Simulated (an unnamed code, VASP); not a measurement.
## ScAl3: VASP beside the unnamed code

```
Sc Al
1.0
     4.03164    0.00000    0.00000
     0.00000    4.03164    0.00000
     0.00000    0.00000    4.03164
Sc Al
1 3
Direct
  0.00000 0.00000 0.00000
  0.50000 0.00000 0.50000
  0.00000 0.50000 0.50000
  0.50000 0.50000 0.00000
```

Alike in both runs: functional LDA; k mesh 10 × 10 × 10; occupations gaussian, width 0.1 eV; no spin polarisation.

The unnamed code relaxed the structure, and its values are those at the end. VASP's run is a single point on that final structure, the one shown.

|  | VASP | unnamed code |
| --- | --- | --- |
| version | VASP 6.6.1 | unnamed code |
| potentials or method | VASP PAW LDA potentials, release 64 (Sc_sv, Al) | scalar-relativistic, plane waves, PAW |
| plane-wave cutoff (eV) | 500 | 420 |
| valence electrons in the cell | 20 | 20 |

The unnamed code gave:

```
gap on the k mesh at the Fermi level (eV) : none
pressure (GPa)                            : 0.0
```

Problem. What did VASP give for the same quantities?

Solution. gap on the k mesh at the Fermi level (eV): none; pressure (GPa): 0.1.

LDA's correlation is that of Perdew and Zunger in VASP and of Perdew and Wang (1992) in the unnamed code. A gap of «none» marks a metal or a gap that the smearing closes.

Cost of the runs:

- unnamed code: 3.4 s of wall time on 4 threads of an Intel Xeon Platinum 8488C (Sapphire Rapids), started by `dft run input.yaml --threads 4 --pin off --max-ram 11264MiB --backend cpu --events-out ev --progress --plain --runs-dir out`.

Each run was timed once on a host shared with other jobs, which can slow it. The unnamed code's time covers its whole relaxation, of 5 steps. The unnamed code was a development build.
